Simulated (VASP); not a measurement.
# LiAl3O (P-62m) in VASP: single point with PBE

Aim: the single point of LiAl3O with PBE.

Everything below comes from runs of VASP 6.6.1. Logs are shortened: lines on timing, memory, paths and dates and some standing lists are left out, and cuts for length are marked.

### Step 1. The cell of the first run

The typed cell holds 5 atoms: a = 5.537 Å, b = 5.537 Å, c = 3.310 Å, α = 90.00°, β = 90.00°, γ = 120.00°.

The cell was generated, and may not be a known phase.

### Step 2. Single point, PBE

Input file INCAR:

```
PREC = Accurate
ENCUT = 750
EDIFF = 1E-6
ISMEAR = 0
SIGMA = 0.2
LREAL = False
LASPH = True
NELM = 120
ALGO = Normal
ISIF = 2
LWAVE = False
LCHARG = False
GGA = PE
NBANDS = 17
GGA_COMPAT = False
```

Input file KPOINTS:

```
Automatic mesh
0
Gamma
  4 4 4
```

Input file POSCAR:

```
LiAl3O
1.0
    5.5365819055      0.0000000000      0.0000000000
   -2.7682909527      4.7948205803      0.0000000000
    0.0000000000      0.0000000000      3.3101922228
Li Al O
1 3 1
Direct
    0.0000000000      0.0000000000      0.5000000000
    0.4993701622      0.0000000000      0.5000000000
    0.0000000000      0.4993701622      0.5000000000
    0.5006298378      0.5006298378      0.5000000000
    0.0000000000      0.0000000000      0.0000000000
```

Potentials or basis: VASP PAW PBE potentials, release 64 (Li_sv, Al, O).

Run with:

```sh
$ cat potpaw_PBE.64/Li_sv/POTCAR potpaw_PBE.64/Al/POTCAR potpaw_PBE.64/O/POTCAR > POTCAR
$ mpirun -np 1 vasp_std > vasp.out
```

OUTCAR:

```text
PREC = Accurate
   ENCUT = 750
   EDIFF = 1E-6
   ISMEAR = 0
   LREAL = False
   LASPH = True
   NELM = 120
   ISIF = 2
   GGA = PE

 ion  position               nearest neighbor table
   1  0.000  0.000  0.500-   5 1.66   5 1.66   3 2.76   2 2.76   4 2.76   3 2.77   2 2.77   4 2.77

   2  0.499  0.000  0.500-   1 2.76   4 2.77   4 2.77   3 2.77   3 2.77   1 2.77
   3  0.000  0.499  0.500-   1 2.76   4 2.77   4 2.77   2 2.77   2 2.77   1 2.77
   4  0.501  0.501  0.500-   1 2.76   2 2.77   2 2.77   3 2.77   3 2.77   1 2.77
   5  0.000  0.000  0.000-   1 1.66   1 1.66

  LATTYP: Found a hexagonal cell.
 ALAT       =     5.5365819055
 C/A-ratio  =     0.5978765020

  Lattice vectors:

 A1 = (   5.5365819055,   0.0000000000,   0.0000000000)
 A2 = (  -2.7682909527,   4.7948205803,   0.0000000000)
 A3 = (   0.0000000000,   0.0000000000,   3.3101922228)

Analysis of symmetry for initial positions (statically):
=====================================================================
 Subroutine PRICEL returns:
 Original cell was already a primitive cell.

 Routine SETGRP: Setting up the symmetry group for a
 hexagonal supercell.

 Subroutine GETGRP returns: Found 12 space group operations
 (whereof 12 operations were pure point group operations)
 out of a pool of 24 trial point group operations.

The static configuration has the point symmetry D_3h.

Analysis of symmetry for dynamics (positions and initial velocities):
=====================================================================
 Subroutine PRICEL returns:
 Original cell was already a primitive cell.

 Routine SETGRP: Setting up the symmetry group for a
 hexagonal supercell.

 Subroutine GETGRP returns: Found 12 space group operations
 (whereof 12 operations were pure point group operations)
 out of a pool of 24 trial point group operations.

The dynamic configuration has the point symmetry D_3h.

 Subroutine INISYM returns: Found 12 space group operations
 (whereof 12 operations are pure point group operations),
 and found     1 'primitive' translations

----------------------------------------------------------------------------------------

                                     Primitive cell

  volume of cell :      87.8754

  direct lattice vectors                    reciprocal lattice vectors
     5.536581906  0.000000000  0.000000000     0.180616853  0.104279189  0.000000000
    -2.768290953  4.794820580  0.000000000     0.000000000  0.208558377  0.000000000
     0.000000000  0.000000000  3.310192223     0.000000000  0.000000000  0.302097260

  length of vectors
     5.536581906  5.536581905  3.310192223     0.208558377  0.208558377  0.302097260

  position of ions in fractional coordinates (direct lattice)
     0.000000000  0.000000000  0.500000000
     0.499370162  0.000000000  0.500000000
     0.000000000  0.499370162  0.500000000
     0.500629838  0.500629838  0.500000000
     0.000000000  0.000000000  0.000000000

  ion indices of the primitive-cell ions
   primitive index   ion index
                 1           1
                 2           2
                 3           3
                 4           4
                 5           5

----------------------------------------------------------------------------------------

 KPOINTS: Automatic mesh

Automatic generation of k-mesh.
 Grid dimensions read from file:
 generate k-points for:    4    4    4

 Generating k-lattice:

  Cartesian coordinates                     Fractional coordinates (reciprocal lattice)
     0.045154213  0.026069797  0.000000000     0.250000000  0.000000000  0.000000000
     0.000000000  0.052139594  0.000000000     0.000000000  0.250000000  0.000000000
     0.000000000  0.000000000  0.075524315     0.000000000  0.000000000  0.250000000

  Length of vectors
     0.052139594  0.052139594  0.075524315

  Shift w.r.t. Gamma in fractional coordinates (k-lattice)
     0.000000000  0.000000000  0.000000000

 Subroutine IBZKPT returns following result:
 ===========================================

 Found     12 irreducible k-points:

 Following reciprocal coordinates:
            Coordinates               Weight
  0.000000  0.000000  0.000000      1.000000
  0.250000  0.000000  0.000000      6.000000
  0.500000  0.000000  0.000000      3.000000
  0.250000  0.250000  0.000000      6.000000
  0.000000  0.000000  0.250000      2.000000
  0.250000  0.000000  0.250000     12.000000
  0.500000  0.000000  0.250000      6.000000
  0.250000  0.250000  0.250000     12.000000
  0.000000  0.000000  0.500000      1.000000
  0.250000  0.000000  0.500000      6.000000
  0.500000  0.000000  0.500000      3.000000
  0.250000  0.250000  0.500000      6.000000
   k-points           NKPTS =     12   k-points in BZ     NKDIM =     12   number of bands    NBANDS=     17
   number of dos      NEDOS =    301   number of ions     NIONS =      5
   total plane-waves  NPLWV =  75000
   dimension x,y,z NGX =    50 NGY =   50 NGZ =   30
   dimension x,y,z NGXF=   100 NGYF=  100 NGZF=   60
   ions per type =               1   3   1
   NGX,Y,Z   is equivalent  to a cutoff of  15.01, 15.01, 15.07 a.u.
   NGXF,Y,Z  is equivalent  to a cutoff of  30.03, 30.03, 30.13 a.u.
 SYSTEM =  unknown system
   PREC   = accura    normal or accurate (medium, high low for compatibility)
   ISTART =      0    job   : 0-new  1-cont  2-samecut
   ICHARG =      2    charge: 1-file 2-atom 10-const
   ISPIN  =      1    spin polarized calculation?
   LNONCOLLINEAR =      F non collinear calculations
   LSORBIT =      F    spin-orbit coupling
   LASPH  =      T    aspherical Exc in radial PAW
   ENCUT  =  750.0 eV  55.12 Ry    7.42 a.u.  12.36 12.36  7.39*2*pi/ulx,y,z
   NELM   =    120;   NELMIN=  2; NELMDL= -5     # of ELM steps
   EDIFF  = 0.1E-05   stopping-criterion for ELM
   LREAL  =      F    real-space projection
   EDIFFG = 0.1E-04   stopping-criterion for IOM
   NSW    =      0    number of steps for IOM
   IBRION =     -1    ionic relax: 0-MD 1-quasi-New 2-CG
   NFREE  =      0    steps in history (QN), initial steepest desc. (CG)
   ISIF   =      2    stress and relaxation
   ISYM   =      2    0-nonsym 1-usesym 2-fastsym
   POTIM  = 0.5000    time-step for ionic-motion
   TEBEG  =    0.0;   TEEND  =   0.0 temperature during run
   PSTRESS=    0.0 pullay stress
   NELECT =      18.0000    total number of electrons
   NUPDOWN=      -1.0000    fix difference up-down
   EMIN   =  10.00;   EMAX   =-10.00  energy-range for DOS
   EFERMI =   0.00;   METHOD = LEGACY
   ISMEAR =     0;   SIGMA  =   0.20  broadening in eV -4-tet -1-fermi 0-gaus
   EFERMI_NEDOS =   21; number of points for ismear=-14 and -15
   IALGO  =     38    algorithm
   IMIX   =      4    mixing-type and parameters
     AMIX     =   0.40;   BMIX     =  1.00
     AMIX_MAG =   1.60;   BMIX_MAG =  1.00
  volume/ion in A,a.u.               =      17.58       118.60
  Fermi-wavevector in a.u.,A,eV,Ry     =   0.965035  1.823652 12.671014  0.931293
  Thomas-Fermi vector in A             =   2.094718
   LORBIT       =      0    0 simple, 1 ext, 2 COOP (PROOUT), +10 PAW based schemes
   GGA     = PE    functional components
   LHFCALC =     F    Hartree Fock is set to
   AEXX    =    0.0000 exact exchange contribution
   IVDW    =     0    specifies the selected vdW correction
   LEPSILON=     F    determine dielectric tensor
   LRPA    =     F    only Hartree local field effects (RPA)
 non-spin polarized calculation
 Gauss-broadening in eV      SIGMA  =   0.20
  energy-cutoff  :      750.00
  volume of cell :       87.88
 maximum number of plane-waves:      4143
 NGX is ok and might be reduce to    50

 number of electron      17.9999996 magnetization

 Free energy of the ion-electron system (eV)
  ---------------------------------------------------
  ext. energy  EPLUGINS =         0.00000000
  ---------------------------------------------------
  free energy    TOTEN  =       -17.75900894 eV

  energy without entropy =      -17.73327786  energy(sigma->0) =      -17.74614340

 E-fermi :   4.2105     XC(G=0):  -9.0725

 val. band max:        4.1600937660   @ k =   0.2500   0.0000   0.5000
 cond. band min:       4.3885547228   @ k =   0.2500   0.0000   0.5000
 fundamental gap:      0.2284609568
 Fermi energy:         4.2104949534

 k-point     1 :       0.0000    0.0000    0.0000
  band No.  band energies     occupation
      1     -39.4128      2.00000
      2     -12.2706      2.00000
      3      -4.0134      2.00000
      4       0.4688      2.00000
      5       0.4688      2.00000
      6       0.7330      2.00000
[... 9 lines left out ...]
     16      12.7635      0.00000
     17      13.1501      0.00000

 k-point     2 :       0.2500    0.0000    0.0000
  band No.  band energies     occupation
      1     -39.4127      2.00000
      2     -12.2639      2.00000
      3      -3.8306      2.00000
      4      -1.0988      2.00000
      5      -0.1361      2.00000
      6       1.0323      2.00000
[... 9 lines left out ...]
     16      11.1723      0.00000
     17      11.7136      0.00000

 k-point     3 :       0.5000    0.0000    0.0000
  band No.  band energies     occupation
      1     -39.4127      2.00000
      2     -12.2573      2.00000
      3      -3.5080      2.00000
      4      -2.1027      2.00000
      5      -0.4588      2.00000
      6       1.3003      2.00000
[... 9 lines left out ...]
     16      10.3206      0.00000
     17      12.2392      0.00000

 k-point     4 :       0.2500    0.2500    0.0000
  band No.  band energies     occupation
      1     -39.4127      2.00000
      2     -12.2574      2.00000
      3      -3.4440      2.00000
      4      -2.3413      2.00000
      5       0.1173      2.00000
      6       1.3003      2.00000
[... 9 lines left out ...]
     16      10.2188      0.00000
     17      10.6307      0.00000

 k-point     5 :       0.0000    0.0000    0.2500
  band No.  band energies     occupation
      1     -39.4079      2.00000
      2     -12.4053      2.00000
      3      -3.4018      2.00000
      4       1.0458      2.00000
      5       1.0458      2.00000
      6       1.3256      2.00000
[... 9 lines left out ...]
     16       9.4940      0.00000
     17      11.9428      0.00000

 k-point     6 :       0.2500    0.0000    0.2500
  band No.  band energies     occupation
      1     -39.4079      2.00000
      2     -12.4011      2.00000
      3      -3.1751      2.00000
      4      -0.4309      2.00000
      5       0.5449      2.00000
      6       1.2103      2.00000
[... 9 lines left out ...]
     16      10.9481      0.00000
     17      11.2237      0.00000

 k-point     7 :       0.5000    0.0000    0.2500
  band No.  band energies     occupation
      1     -39.4078      2.00000
      2     -12.3970      2.00000
      3      -2.7700      2.00000
      4      -1.4864      2.00000
      5       0.2484      2.00000
      6       1.3381      2.00000
[... 9 lines left out ...]
     16       9.9252      0.00000
     17      11.0315      0.00000

 k-point     8 :       0.2500    0.2500    0.2500
  band No.  band energies     occupation
      1     -39.4079      2.00000
      2     -12.3970      2.00000
      3      -2.7310      2.00000
      4      -1.6133      2.00000
      5       0.3757      2.00000
      6       1.7363      2.00000
[... 9 lines left out ...]
     16      10.6758      0.00000
     17      11.1565      0.00000

 k-point     9 :       0.0000    0.0000    0.5000
  band No.  band energies     occupation
      1     -39.4030      2.00000
      2     -12.5364      2.00000
      3      -2.3799      2.00000
      4       1.1438      2.00000
      5       2.0180      2.00000
      6       2.0180      2.00000
[... 9 lines left out ...]
     16      10.5561      0.00000
     17      10.7038      0.00000

 k-point    10 :       0.2500    0.0000    0.5000
  band No.  band energies     occupation
      1     -39.4030      2.00000
      2     -12.5344      2.00000
      3      -2.0450      2.00000
      4       0.8216      2.00000
      5       0.9101      2.00000
      6       1.9201      2.00000
[... 9 lines left out ...]
     16      10.0039      0.00000
     17      10.3438      0.00000

 k-point    11 :       0.5000    0.0000    0.5000
  band No.  band energies     occupation
      1     -39.4030      2.00000
      2     -12.5323      2.00000
      3      -1.3429      2.00000
      4      -0.5077      2.00000
      5       0.7891      2.00000
      6       1.7349      2.00000
[... 9 lines left out ...]
     16       9.4084      0.00000
     17      10.5356      0.00000

 k-point    12 :       0.2500    0.2500    0.5000
  band No.  band energies     occupation
      1     -39.4030      2.00000
      2     -12.5323      2.00000
      3      -1.4143      2.00000
      4      -0.1972      2.00000
      5       0.9014      2.00000
      6       0.9157      2.00000
[... 9 lines left out ...]
     16       9.8668      0.00000
     17      10.2304      0.00000

------------------------ aborting loop because EDIFF is reached ----------------------------------------

  FORCE on cell =-STRESS in cart. coord.  units (eV):
  Direction    XX          YY          ZZ          XY          YZ          ZX
  --------------------------------------------------------------------------------------
  -------------------------------------------------------------------------------------
  Total        0.3225502      0.3225502      0.2556674      0.0000000      0.0000000      0.0000000
  in kB        5.8808575      5.8808575      4.6614244      0.0000000      0.0000000      0.0000000
  external PRESSURE =       5.4743798 kB  Pullay stress =       0.0000000 kB

 VOLUME and BASIS-vectors are now :
 -----------------------------------------------------------------------------
  energy-cutoff  :      750.00
  volume of cell :       87.88
      direct lattice vectors                 reciprocal lattice vectors
     5.536581906  0.000000000  0.000000000     0.180616853  0.104279189  0.000000000
    -2.768290953  4.794820580  0.000000000     0.000000000  0.208558377  0.000000000
     0.000000000  0.000000000  3.310192223     0.000000000  0.000000000  0.302097260

 POSITION                                       TOTAL-FORCE (eV/Angst)
 -----------------------------------------------------------------------------------
      0.00000      0.00000      1.65510        -0.000000     -0.000000      0.000000
      2.76480      0.00000      1.65510         0.001189     -0.000000     -0.000000
     -1.38240      2.39439      1.65510        -0.000595      0.001030     -0.000000
      1.38589      2.40043      1.65510        -0.000595     -0.001030      0.000000
      0.00000      0.00000      0.00000        -0.000000     -0.000000      0.000000
 -----------------------------------------------------------------------------------
    total drift:                               -0.000000     -0.000000      0.000000

  FREE ENERGIE OF THE ION-ELECTRON SYSTEM (eV)
  ---------------------------------------------------
  free  energy   TOTEN  =       -17.7590089373 eV

  energy  without entropy=      -17.7332778640  energy(sigma->0) =      -17.74614340
```

It took 42 s on 1 thread of Intel Xeon 8481C, shared host; peak memory 0.26 GiB.

What came out:

* Free energy: -17.7590 eV
* Pressure: 0.5 GPa
* Band gap on the k mesh: zero (bands 9 and 10 overlap by 0.88 eV)

Levels at points of the mesh, in eV from the Fermi level:
```csv
k point,band 6,band 7,band 8,band 9,band 10,band 11,band 12,band 13
"(0.00, 0.00, 0.00)",-3.48,-2.93,-2.69,-2.69,1.11,1.11,4.28,4.49
"(0.50, 0.00, 0.00)",-2.91,-1.89,-1.84,-0.88,1.98,2.66,3.61,3.65
"(0.00, 0.00, 0.50)",-2.19,-1.99,-1.83,-0.25,-0.25,-0.19,-0.19,1.39
"(0.50, 0.00, 0.50)",-2.48,-2.38,-1.75,-1.24,-0.41,0.62,1.81,3.48
```

Caveat: the k points lie up to 0.47 Å⁻¹ apart, too coarse for converged energies and pressures of a metal.

The gap in the log of VASP goes by the Fermi energy; the results here count the filled bands.